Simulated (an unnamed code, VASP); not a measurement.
**Sc2NF2 in VASP and in the unnamed code**

```
Sc N F
1.0
     2.98544    0.00000    0.00000
    -1.49272    2.58547    0.00000
     0.00000    0.00000   34.00000
Sc N F
2 1 2
Direct
  0.33333 0.66667 0.53801
  0.66667 0.33333 0.46199
  0.00000 0.00000 0.50000
  0.00000 0.00000 0.57666
  0.00000 0.00000 0.42334
```

Change from the starting cell: biaxial strain -0.040, atoms relaxed.

Alike in both runs: functional PBE; dispersion D3(BJ); k mesh 15 × 15 × 1; occupations gaussian, width 0.1 eV; no spin polarisation.

The unnamed code relaxed the structure, and its values are those at the end. VASP's run is a single point on that final structure, the one shown.

```csv
,VASP,unnamed code
version,VASP 6.6.1,unnamed code
potentials or method,"VASP PAW PBE potentials, release 64 (Sc_sv, N, F), cutoff 520 eV","scalar-relativistic, plane waves, PAW"
valence electrons in the cell,41,41
```

```csv
,VASP,unnamed code,unnamed code less VASP
gap on the k mesh at the Fermi level (eV),none,none,-
rms of the force components (eV/Å),0.026,0.000,-0.0255
```

A gap of «none» marks a metal or a gap that the smearing closes. The unnamed code's warnings: stress scf threshold loose.
